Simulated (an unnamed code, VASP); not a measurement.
## WSe2: VASP beside the unnamed code

```
W Se
1.0
     3.72165    0.00000    0.00000
    -1.86082    2.65511    0.00000
     0.00000    0.00000    6.51523
W Se
1 2
Direct
  0.00000 0.00000 0.00000
  0.33333 0.66667 0.24055
  0.33333 0.66667 0.75945
```

Change from the starting cell: strain +e along x and -e along y +0.1000, strain +e along z and -e/2 along x and y -0.0700.

Alike in both runs: task single point; functional PBE; dispersion D3(BJ); k mesh 9 × 9 × 4; occupations gaussian, width 0.05 eV; no spin polarisation.

```csv
,VASP,unnamed code
version,VASP 6.6.1,unnamed code
potentials or method,"VASP PAW PBE potentials, release 64 (W_sv, Se)","scalar-relativistic, plane waves, PAW"
plane-wave cutoff (eV),520,420
valence electrons in the cell,26,46
```

|  | VASP | unnamed code | unnamed code less VASP |
| --- | --- | --- | --- |
| gap on the k mesh at the Fermi level (eV) | 0.37 | 0.38 | +0.010 |
| least direct gap on the mesh (eV) | 1.25 | 1.25 | +0.004 |
| pressure (GPa) | 6.4 | 6.0 | -0.36 |
| traceless stress, the component that is largest in VASP (GPa) | -15.69 | -15.65 | +0.046 |
| rms of the force components (eV/Å) | 1.287 | 1.265 | -0.0229 |

Atom by atom the forces differ by 0.028 eV/Å (rms over components). VASP's potentials hold 26 valence electrons a cell and the unnamed code's 46, so a difference there can come from the potentials and not from the codes.

Spin-orbit coupling is off throughout.

Time and hardware:

|  | VASP | unnamed code |
| --- | --- | --- |
| wall time | not given | 25 s |
| run on | 1 core | 1 thread |
| processor | AMD EPYC 7R13 (Zen 3) | Arm Neoverse N1 |
| launch command | `mpirun -np 1 vasp_std > vasp.out` | `dft run input.yaml --threads 1 --pin off --max-ram 2048MiB --backend cpu --events-out ev --progress --plain --runs-dir out` |

Each run was timed once on a host shared with other jobs, which can slow it. A run may also have computed things that aren't shown. The unnamed code was a development build.
